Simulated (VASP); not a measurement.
# MnAs (F-43m) in VASP: single point with LDA

Aim: the single point of MnAs with LDA.

Everything below comes from runs of VASP 6.6.1. Logs are shortened: lines on timing, memory, paths and dates and some standing lists are left out, and cuts for length are marked.

## Step 1: The cell of the first run

It takes space group F-43m (No. 216, cubic). The conventional cell has a = 5.660 Å, b = 5.660 Å, c = 5.660 Å, α = 90.00°, β = 90.00°, γ = 90.00°. Within 3.2 Å of Mn (site symmetry -43m) lie 4 As at 2.45 Å. Within 3.2 Å of As (site symmetry -43m) lie 4 Mn at 2.45 Å.

## Step 2: Single point, LDA, collinear spin, ferromagnetic start

INCAR reads:

```
PREC = Accurate
ENCUT = 680
EDIFF = 1E-6
ISMEAR = 0
SIGMA = 0.05
LREAL = False
LASPH = True
NELM = 200
ALGO = Normal
ISIF = 2
LWAVE = False
LCHARG = False
ISPIN = 2
MAGMOM = 3.88 0
LORBIT = 11
LMAXMIX = 4
NBANDS = 26
GGA_COMPAT = False
```

KPOINTS reads:

```
Automatic mesh
0
Gamma
  12 12 12
```

POSCAR reads:

```
MnAs
1.0
    0.0000000000      2.8299541856      2.8299541856
    2.8299541856      0.0000000000      2.8299541856
    2.8299541856      2.8299541856      0.0000000000
Mn As
1 1
Direct
    0.0000000000      0.0000000000      0.0000000000
    0.2500000000      0.2500000000      0.2500000000
```

Potentials or basis: VASP PAW LDA potentials, release 64 (Mn_sv, As_d).

On the command line:

```
$ cat potpaw_LDA.64/Mn_sv/POTCAR potpaw_LDA.64/As_d/POTCAR > POTCAR
$ mpirun -np 1 vasp_std > vasp.out
```

OUTCAR:

```text
PREC = Accurate
   ENCUT = 680
   EDIFF = 1E-6
   ISMEAR = 0
   LREAL = False
   LASPH = True
   NELM = 200
   ISIF = 2
   ISPIN = 2
   LORBIT = 11

 ion  position               nearest neighbor table
   1  0.000  0.000  0.000-   2 2.45   2 2.45   2 2.45   2 2.45
   2  0.250  0.250  0.250-   1 2.45   1 2.45   1 2.45   1 2.45

  LATTYP: Found a face centered cubic cell.
 ALAT       =     5.6599083712

  Lattice vectors:

 A1 = (   0.0000000000,   2.8299541856,   2.8299541856)
 A2 = (   2.8299541856,   0.0000000000,   2.8299541856)
 A3 = (   2.8299541856,   2.8299541856,   0.0000000000)

Analysis of symmetry for initial positions (statically):
=====================================================================
 Subroutine PRICEL returns:
 Original cell was already a primitive cell.

 Routine SETGRP: Setting up the symmetry group for a
 face centered cubic supercell.

 Subroutine GETGRP returns: Found 24 space group operations
 (whereof 24 operations were pure point group operations)
 out of a pool of 48 trial point group operations.

The static configuration has the point symmetry T_d .

Analysis of symmetry for dynamics (positions and initial velocities):
=====================================================================
 Subroutine PRICEL returns:
 Original cell was already a primitive cell.

 Routine SETGRP: Setting up the symmetry group for a
 face centered cubic supercell.

 Subroutine GETGRP returns: Found 24 space group operations
 (whereof 24 operations were pure point group operations)
 out of a pool of 48 trial point group operations.

The dynamic configuration has the point symmetry T_d .

Analysis of structural, dynamic, and magnetic symmetry:
=====================================================================
 Subroutine PRICEL returns:
 Original cell was already a primitive cell.

 Routine SETGRP: Setting up the symmetry group for a
 face centered cubic supercell.

 Subroutine GETGRP returns: Found 24 space group operations
 (whereof 24 operations were pure point group operations)
 out of a pool of 48 trial point group operations.

The overall configuration has the point symmetry T_d .

 Subroutine INISYM returns: Found 24 space group operations
 (whereof 24 operations are pure point group operations),
 and found     1 'primitive' translations

----------------------------------------------------------------------------------------

                                     Primitive cell

  volume of cell :      45.3282

  direct lattice vectors                    reciprocal lattice vectors
     0.000000000  2.829954186  2.829954186    -0.176681305  0.176681305  0.176681305
     2.829954186  0.000000000  2.829954186     0.176681305 -0.176681305  0.176681305
     2.829954186  2.829954186  0.000000000     0.176681305  0.176681305 -0.176681305

  length of vectors
     4.002159590  4.002159590  4.002159590     0.306020998  0.306020998  0.306020998

  position of ions in fractional coordinates (direct lattice)
     0.000000000  0.000000000  0.000000000
     0.250000000  0.250000000  0.250000000

  ion indices of the primitive-cell ions
   primitive index   ion index
                 1           1
                 2           2

----------------------------------------------------------------------------------------

 KPOINTS: Automatic mesh

Automatic generation of k-mesh.
 Grid dimensions read from file:
 generate k-points for:   12   12   12

 Generating k-lattice:

  Cartesian coordinates                     Fractional coordinates (reciprocal lattice)
    -0.014723442  0.014723442  0.014723442     0.083333333  0.000000000  0.000000000
     0.014723442 -0.014723442  0.014723442     0.000000000  0.083333333  0.000000000
     0.014723442  0.014723442 -0.014723442     0.000000000  0.000000000  0.083333333

  Length of vectors
     0.025501750  0.025501750  0.025501750

  Shift w.r.t. Gamma in fractional coordinates (k-lattice)
     0.000000000  0.000000000  0.000000000

 Subroutine IBZKPT returns following result:
 ===========================================

 Found     72 irreducible k-points:

 Following reciprocal coordinates:
            Coordinates               Weight
  0.000000  0.000000  0.000000      1.000000
  0.083333  0.000000  0.000000      8.000000
  0.166667  0.000000  0.000000      8.000000
  0.250000  0.000000  0.000000      8.000000
  0.333333  0.000000  0.000000      8.000000
  0.416667  0.000000  0.000000      8.000000
[... 16 lines left out ...]
  0.500000  0.166667  0.000000     24.000000
 -0.416667  0.166667  0.000000     24.000000
 [... further k-points ...]
   k-points           NKPTS =     72   k-points in BZ     NKDIM =     72   number of bands    NBANDS=     26
   number of dos      NEDOS =    301   number of ions     NIONS =      2
   total plane-waves  NPLWV =  46656
   dimension x,y,z NGX =    36 NGY =   36 NGZ =   36
   dimension x,y,z NGXF=    72 NGYF=   72 NGZF=   72
   ions per type =               1   1
   NGX,Y,Z   is equivalent  to a cutoff of  14.95, 14.95, 14.95 a.u.
   NGXF,Y,Z  is equivalent  to a cutoff of  29.91, 29.91, 29.91 a.u.
 SYSTEM =  unknown system
   PREC   = accura    normal or accurate (medium, high low for compatibility)
   ISTART =      0    job   : 0-new  1-cont  2-samecut
   ICHARG =      2    charge: 1-file 2-atom 10-const
   ISPIN  =      2    spin polarized calculation?
   LNONCOLLINEAR =      F non collinear calculations
   LSORBIT =      F    spin-orbit coupling
   LASPH  =      T    aspherical Exc in radial PAW
   ENCUT  =  680.0 eV  49.98 Ry    7.07 a.u.   8.51  8.51  8.51*2*pi/ulx,y,z
   NELM   =    200;   NELMIN=  2; NELMDL= -5     # of ELM steps
   EDIFF  = 0.1E-05   stopping-criterion for ELM
   LREAL  =      F    real-space projection
   EDIFFG = 0.1E-04   stopping-criterion for IOM
   NSW    =      0    number of steps for IOM
   IBRION =     -1    ionic relax: 0-MD 1-quasi-New 2-CG
   NFREE  =      0    steps in history (QN), initial steepest desc. (CG)
   ISIF   =      2    stress and relaxation
   ISYM   =      2    0-nonsym 1-usesym 2-fastsym
   POTIM  = 0.5000    time-step for ionic-motion
   TEBEG  =    0.0;   TEEND  =   0.0 temperature during run
   PSTRESS=    0.0 pullay stress
   NELECT =      30.0000    total number of electrons
   NUPDOWN=      -1.0000    fix difference up-down
   EMIN   =  10.00;   EMAX   =-10.00  energy-range for DOS
   EFERMI =   0.00;   METHOD = LEGACY
   ISMEAR =     0;   SIGMA  =   0.05  broadening in eV -4-tet -1-fermi 0-gaus
   EFERMI_NEDOS =   21; number of points for ismear=-14 and -15
   IALGO  =     38    algorithm
   IMIX   =      4    mixing-type and parameters
     AMIX     =   0.40;   BMIX     =  1.00
     AMIX_MAG =   1.60;   BMIX_MAG =  1.00
  volume/ion in A,a.u.               =      22.66       152.94
  Fermi-wavevector in a.u.,A,eV,Ry     =   1.426678  2.696030 27.693421  2.035409
  Thomas-Fermi vector in A             =   2.546929
   LORBIT       =     11    0 simple, 1 ext, 2 COOP (PROOUT), +10 PAW based schemes
   GGA     = CA    functional components
   LHFCALC =     F    Hartree Fock is set to
   AEXX    =    0.0000 exact exchange contribution
   IVDW    =     0    specifies the selected vdW correction
   LEPSILON=     F    determine dielectric tensor
   LRPA    =     F    only Hartree local field effects (RPA)
 spin polarized calculation
 Gauss-broadening in eV      SIGMA  =   0.05
  energy-cutoff  :      680.00
  volume of cell :       45.33
 maximum number of plane-waves:      1853
 NGX is ok and might be reduce to    36

 number of electron      29.9999998 magnetization       3.4272398

 Free energy of the ion-electron system (eV)
  ---------------------------------------------------
  ext. energy  EPLUGINS =         0.00000000
  ---------------------------------------------------
  free energy    TOTEN  =       -14.40773169 eV

  energy without entropy =      -14.40449410  energy(sigma->0) =      -14.40611289

 E-fermi :   3.5902     XC(G=0): -10.3022

 val. band max:        3.5870082687   @ k =  -0.3333   0.3333   0.1667
 cond. band min:       3.5936691686   @ k =   0.5000   0.3333   0.0833
 fundamental gap:      0.0066608999
 Fermi energy:         3.5901890621

 spin component 1

 k-point     1 :       0.0000    0.0000    0.0000
  band No.  band energies     occupation
      1     -76.5617      1.00000
      2     -45.7854      1.00000
      3     -45.7854      1.00000
      4     -45.7854      1.00000
      5     -31.6286      1.00000
      6     -31.6286      1.00000
[... 18 lines left out ...]
     25      15.8533      0.00000
     26      16.1738      0.00000

 k-point     2 :       0.0833    0.0000    0.0000
  band No.  band energies     occupation
      1     -76.5616      1.00000
      2     -45.7856      1.00000
      3     -45.7854      1.00000
      4     -45.7854      1.00000
      5     -31.6287      1.00000
      6     -31.6286      1.00000
[... 18 lines left out ...]
     25      15.1738      0.00000
     26      16.2062      0.00000

 k-point     3 :       0.1667    0.0000    0.0000
  band No.  band energies     occupation
      1     -76.5616      1.00000
      2     -45.7860      1.00000
      3     -45.7855      1.00000
      4     -45.7855      1.00000
      5     -31.6289      1.00000
      6     -31.6286      1.00000
[... 572 lines left out ...]
 k-point    23 :       0.5000    0.1667    0.0000
  band No.  band energies     occupation
      1     -76.5615      1.00000
      2     -45.7879      1.00000
      3     -45.7862      1.00000
      4     -45.7859      1.00000
      5     -31.6297      1.00000
      6     -31.6287      1.00000
[... 18 lines left out ...]
     25      17.4386      0.00000
     26      19.1996      0.00000

 k-point    24 :      -0.4167    0.1667    0.0000
  band No.  band energies     occupation
      1     -76.5615      1.00000
      2     -45.7879      1.00000
      3     -45.7862      1.00000
      4     -45.7859      1.00000
      5     -31.6296      1.00000
      6     -31.6287      1.00000
[... 18 lines left out ...]
     25      16.6530      0.00000
     26      19.8438      0.00000

 [... further k-points ...]

 spin component 2

 k-point     1 :       0.0000    0.0000    0.0000
  band No.  band energies     occupation
      1     -73.1973      1.00000
      2     -42.5147      1.00000
      3     -42.5147      1.00000
      4     -42.5147      1.00000
      5     -31.6542      1.00000
      6     -31.6542      1.00000
[... 18 lines left out ...]
     25      16.5166      0.00000
     26      16.6026      0.00000

 k-point     2 :       0.0833    0.0000    0.0000
  band No.  band energies     occupation
      1     -73.1973      1.00000
      2     -42.5150      1.00000
      3     -42.5148      1.00000
      4     -42.5148      1.00000
      5     -31.6543      1.00000
      6     -31.6542      1.00000
[... 18 lines left out ...]
     25      15.5891      0.00000
     26      16.7623      0.00000

 k-point     3 :       0.1667    0.0000    0.0000
  band No.  band energies     occupation
      1     -73.1972      1.00000
      2     -42.5156      1.00000
      3     -42.5149      1.00000
      4     -42.5149      1.00000
      5     -31.6546      1.00000
      6     -31.6542      1.00000
[... 572 lines left out ...]
 k-point    23 :       0.5000    0.1667    0.0000
  band No.  band energies     occupation
      1     -73.1970      1.00000
      2     -42.5180      1.00000
      3     -42.5158      1.00000
      4     -42.5155      1.00000
      5     -31.6557      1.00000
      6     -31.6544      1.00000
[... 18 lines left out ...]
     25      17.8732      0.00000
     26      19.7351      0.00000

 k-point    24 :      -0.4167    0.1667    0.0000
  band No.  band energies     occupation
      1     -73.1970      1.00000
      2     -42.5181      1.00000
      3     -42.5159      1.00000
      4     -42.5154      1.00000
      5     -31.6557      1.00000
      6     -31.6545      1.00000
[... 18 lines left out ...]
     25      17.1500      0.00000
     26      20.2591      0.00000

 [... further k-points ...]

------------------------ aborting loop because EDIFF is reached ----------------------------------------

  FORCE on cell =-STRESS in cart. coord.  units (eV):
  Direction    XX          YY          ZZ          XY          YZ          ZX
  --------------------------------------------------------------------------------------
  -------------------------------------------------------------------------------------
  Total       -2.2308380     -2.2308380     -2.2308380      0.0000000     -0.0000000     -0.0000000
  in kB      -78.8515803    -78.8515803    -78.8515803      0.0000000     -0.0000000     -0.0000000
  external PRESSURE =     -78.8515803 kB  Pullay stress =       0.0000000 kB

 VOLUME and BASIS-vectors are now :
 -----------------------------------------------------------------------------
  energy-cutoff  :      680.00
  volume of cell :       45.33
      direct lattice vectors                 reciprocal lattice vectors
     0.000000000  2.829954186  2.829954186    -0.176681305  0.176681305  0.176681305
     2.829954186  0.000000000  2.829954186     0.176681305 -0.176681305  0.176681305
     2.829954186  2.829954186  0.000000000     0.176681305  0.176681305 -0.176681305

 POSITION                                       TOTAL-FORCE (eV/Angst)
 -----------------------------------------------------------------------------------
      0.00000      0.00000      0.00000         0.000000      0.000000      0.000000
      1.41498      1.41498      1.41498        -0.000000     -0.000000     -0.000000
 -----------------------------------------------------------------------------------
    total drift:                                0.000000      0.000000      0.000000

  FREE ENERGIE OF THE ION-ELECTRON SYSTEM (eV)
  ---------------------------------------------------
  free  energy   TOTEN  =       -14.4077316856 eV

  energy  without entropy=      -14.4044940987  energy(sigma->0) =      -14.40611289

 total charge

# of ion       s       p       d       tot
------------------------------------------
    1        2.194   6.020   4.667  12.881
    2        1.475   2.111  10.053  13.639
--------------------------------------------------
tot          3.669   8.131  14.720  26.520

 magnetization (x)

# of ion       s       p       d       tot
------------------------------------------
    1        0.033   0.013   3.149   3.195
    2       -0.000  -0.195   0.030  -0.165
--------------------------------------------------
tot          0.033  -0.182   3.179   3.030
```

Run time: 4.4 min. Hardware: 1 thread of Intel Xeon Platinum 8259CL at 2.50GHz (Skylake/Cascade Lake), shared host; peak memory 0.32 GiB.

What came out:

```
Free energy                                           : -14.4077 eV
Pressure                                              : -7.9 GPa
Net moment                                            : 3.43 μB per cell
Site moments                                          : Mn +3.19; As -0.17 μB
Valence electrons inside the program's atomic spheres : Mn 12.88; As 13.64
```

Caveat: the cell stands under tension; a cell with one magnetic atom can't hold antiferromagnetic order, which such compounds often take.
